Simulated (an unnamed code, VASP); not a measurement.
**Ti: VASP beside the unnamed code**

```
Ti
1.0
     2.48624    0.00000    0.00000
     0.00000    2.48624    0.00000
     0.00000    0.00000    2.48624
Ti
1
Direct
  0.00000 0.00000 0.00000
```

Alike in both runs: task single point; functional LDA; k mesh 14 × 14 × 14; occupations fermi-dirac, width 0.1 eV; no spin polarisation.

```csv
,VASP,unnamed code
version,VASP 6.6.1,unnamed code
potentials or method,"VASP PAW LDA potentials, release 64 (Ti_sv), cutoff 520 eV","plane waves (420 eV) with PAW, scalar-relativistic"
valence electrons in the cell,12,12
```

|  | VASP | unnamed code | unnamed code less VASP |
| --- | --- | --- | --- |
| pressure (GPa) | 8.7 | 8.6 | -0.07 |

LDA's correlation is that of Perdew and Zunger in VASP and of Perdew and Wang (1992) in the unnamed code.
